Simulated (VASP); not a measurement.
Here is a VASP 6.6.1 calculation.

Contents of INCAR:

```
ALGO     = Normal         # electronic algorithm
DIPOL    = 0.5 0.5 0.295
EDIFF    = 1E-6           # SCF threshold, eV
ENCUT    = 520            # plane-wave cutoff, eV
GGA      = PE             # functional
IDIPOL   = 3            
ISIF     = 2              # what is computed and relaxed
ISMEAR   = 0              # smearing method
LASPH    = T              # aspherical terms in the spheres
LCHARG   = T              # write CHGCAR
LDIPOL   = T            
LELF     = T              # ELF
LREAL    = F              # projectors in reciprocal space
LVACPOTAV= T            
LVHAR    = T            
LWAVE    = F              # write WAVECAR
NBANDS   = 18             # bands
NELM     = 80             # most SCF steps
PREC     = Accurate       # precision mode
SIGMA    = 0.01           # smearing width, eV
```

Contents of KPOINTS:

```
k-points
0
Gamma
  12 12 1
```

POSCAR

```
FeIBr
1.0
    3.6482798304      0.0000000000      0.0000000000
   -1.8241399152      3.1595030132      0.0000000000
    0.0000000000      0.0000000000     30.5051164816
Fe Br I
1 1 1
Direct
    0.3333333333      0.6666666667      0.2906702253
    0.6666666667      0.3333333333      0.3486906737
    0.6666666667      0.3333333333      0.2457365244
```

Potentials or basis: VASP PAW PBE potentials, release 64 (Fe, Br, I).

Command:

```bash
$ cat potpaw_PBE.64/Fe/POTCAR potpaw_PBE.64/Br/POTCAR potpaw_PBE.64/I/POTCAR > POTCAR
$ mpirun -np 1 vasp_std > vasp.out
```

**Question.** What does it give for the largest force?

**Answer.** 0.383 eV/Å.

**Question.** Predict the band gap on the k mesh.

**Answer.** 0.19 eV, indirect (least direct gap 0.20 eV).

Forces in eV/Å, atoms in the order of the input:
```
Fe   0.000  0.000 -0.383
Br   0.000  0.000  0.033
I    0.000  0.000  0.350
```

Caveat: spin-orbit coupling is left out, which moves the levels of the heavy elements. Spin polarisation is off, so any magnetic state and its effect on volume and gap are missing.

Time and hardware: the PBE single point behind this (3 atoms in its input) took 4 min of wall time on one MPI rank of Intel Xeon 6975P-C. The host was shared, so the time is rough.
